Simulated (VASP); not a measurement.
Write the native input for VASP 6.6.1 that does the following.

```
Task                   : single point
Functional             : r2SCAN
Potentials or basis    : VASP PAW PBE potentials, release 64 (C, H)
Cutoff                 : 580 eV
k mesh                 : 8 × 8 × 1
Occupations            : gaussian, width 0.01 eV
Spin                   : no spin polarisation
Dipole correction      : no
Further INCAR settings : ALGO = Normal; EDIFF = 1e-06; NBANDS = 28
```

HC4, a slab with vacuum:

```
C H
1.0
     2.52225    0.00000    0.00000
     1.26112    2.18433    0.00000
     0.00000    0.00000   19.91508
C H
8 2
Direct
  0.00000 0.00000 0.33337
  0.33333 0.33333 0.35781
  0.33333 0.33333 0.43554
  0.66667 0.66667 0.46128
  0.66667 0.66667 0.53872
  0.00000 0.00000 0.56446
  0.00000 0.00000 0.64219
  0.33333 0.33333 0.66663
  0.33333 0.33333 0.73002
  0.00000 0.00000 0.27802
```

These files were run (other wordings do the same):

POSCAR

```
HC4
1.0
    2.5222496682      0.0000000000      0.0000000000
    1.2611248341      2.1843322873      0.0000000000
    0.0000000000      0.0000000000     19.9150770000
C H
8 2
Direct
    0.0000000000      0.0000000000      0.3333737095
    0.3333333333      0.3333333333      0.3578130676
    0.3333333333      0.3333333333      0.4355421567
    0.6666666667      0.6666666667      0.4612798637
    0.6666666667      0.6666666667      0.5387201363
    0.0000000000      0.0000000000      0.5644578433
    0.0000000000      0.0000000000      0.6421869324
    0.3333333333      0.3333333333      0.6666262905
    0.3333333333      0.3333333333      0.7300169999
    0.0000000000      0.0000000000      0.2780171142
```

INCAR.step1

```
PREC = Accurate
ENCUT = 580
ISMEAR = 0
SIGMA = 0.01
LREAL = False
LASPH = True
NELM = 120
NBANDS = 28
GGA = PE
ALGO = Normal
EDIFF = 1E-5
LWAVE = True
LCHARG = False
GGA_COMPAT = False
NELMDL = -8
```

INCAR.step2

```
PREC = Accurate
ENCUT = 580
EDIFF = 1E-6
ISMEAR = 0
SIGMA = 0.01
LREAL = False
LASPH = True
NELM = 120
ALGO = Normal
ISIF = 2
LWAVE = False
LCHARG = True
METAGGA = R2SCAN
LMIXTAU = True
LELF = True
LVHAR = True
NBANDS = 28
ISTART = 1
GGA_COMPAT = False
```

KPOINTS

```
Automatic mesh
0
Gamma
  8 8 1
```

Potentials or basis: VASP PAW PBE potentials, release 64 (C, H).

Command:

```console
$ cat potpaw_PBE.64/C/POTCAR potpaw_PBE.64/H/POTCAR > POTCAR
$ cp INCAR.step1 INCAR
$ mpirun -np 1 vasp_std > vasp.out
$ cp INCAR.step2 INCAR
$ mpirun -np 1 vasp_std > vasp.out
```

Results of the run:

* Largest force: 3.077 eV/Å
* Band gap on the k mesh: 3.34 eV

Caveat: there is no dipole correction, which matters where the two faces differ; the PAW data sets were made with another functional, which shifts forces and pressure a little.

Run time: 3.6 min on 1 thread of AMD EPYC (Zen 3) (shared host), peak memory 0.23 GiB.
